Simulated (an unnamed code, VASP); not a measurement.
**LiF: VASP beside the unnamed code**

```xyz
2
Lattice="0.0000 2.0100 2.0100 2.0100 0.0000 2.0100 2.0100 2.0100 0.0000" Properties=species:S:1:pos:R:3 pbc="T T T"
Li    0.0000    0.0000    0.0000
F     2.0100    2.0100    2.0100
```

Alike in both runs: task relaxation of cell and atoms; functional LDA; k mesh 10 × 10 × 10; occupations gaussian, width 0.02 eV; no spin polarisation.

```csv
,VASP,unnamed code
version,VASP 6.6.1,unnamed code
potentials or method,"VASP PAW LDA potentials, release 64 (Li_sv, F)","scalar-relativistic, plane waves, PAW"
plane-wave cutoff (eV),750,420
valence electrons in the cell,10,10
```

```tsv
	VASP	unnamed code	unnamed code less VASP
gap on the k mesh at the Fermi level, each at its own relaxed structure (eV)	9.72	9.71	-0.009
relaxed volume (Å³/atom)	7.44	7.46	+0.019
relaxed length of the cell vector where the two differ most in proportion (Å)	2.761	2.763	+0.0024
```

The unnamed code warns that its potentials were made for another functional, while VASP's fit it. LDA's correlation is that of Perdew and Zunger in VASP and of Perdew and Wang (1992) in the unnamed code.

Cost of the runs:

- unnamed code: 1.1 s of wall time on 4 threads of an AMD EPYC 9R45 (Zen 5), started by `dft run input.yaml --threads 4 --pin off --max-ram 11264MiB --backend cpu --events-out ev --progress --plain --runs-dir out`.

Each run was timed once on a shared host, so it is rough. The unnamed code's time covers its whole relaxation, of 8 steps. The unnamed code was a development build.
